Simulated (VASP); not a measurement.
Write the native input for VASP 6.6.1 that does the following.

```yaml
Task: single point
Functional: PBE
Potentials_or_basis: VASP PAW PBE potentials, release 64 (Sr_sv)
Cutoff: 520 eV
k_mesh: 11 × 11 × 11
Occupations: fermi-dirac, width 0.08 eV
Spin: no spin polarisation
Dipole_correction: no
Further_INCAR_settings: ALGO = Normal; EDIFF = 1e-07; NBANDS = 17
```

The structure of Sr lies in POSCAR:

```
Sr
1.0
    0.0000000000      4.8091228212      4.8091228212
    4.8091228212      0.0000000000      4.8091228212
    4.8091228212      4.8091228212      0.0000000000
Sr
2
Direct
    0.0000000000      0.0000000000      0.0000000000
    0.2500000000      0.2500000000      0.2500000000
```

This isn't the form of Sr at room conditions, which is fcc.

The input as run:

INCAR

```
ALGO = Normal ; EDIFF = 1E-7
ENCUT = 520 ; GGA = PE
ISIF = 2 ; ISMEAR = -1
LASPH = True ; LCHARG = False
LREAL = False ; LWAVE = False
NBANDS = 17 ; NELM = 100
PREC = Accurate ; SIGMA = 0.08
```

KPOINTS

```
k-points
0
Gamma
  11 11 11
```

Potentials or basis: VASP PAW PBE potentials, release 64 (Sr_sv).

Launch:

```bash
$ cat potpaw_PBE.64/Sr_sv/POTCAR > POTCAR
$ mpirun -np 1 vasp_std > vasp.out
```

Results of the run:

```
Pressure               : 0.0 GPa
Band gap on the k mesh : zero (bands 10 and 11 overlap by 0.72 eV)
```

Run time: 2.1 min on 1 thread of Intel(R) Xeon(R) 6975P-C (Granite Rapids) (shared host), peak memory 0.49 GiB.
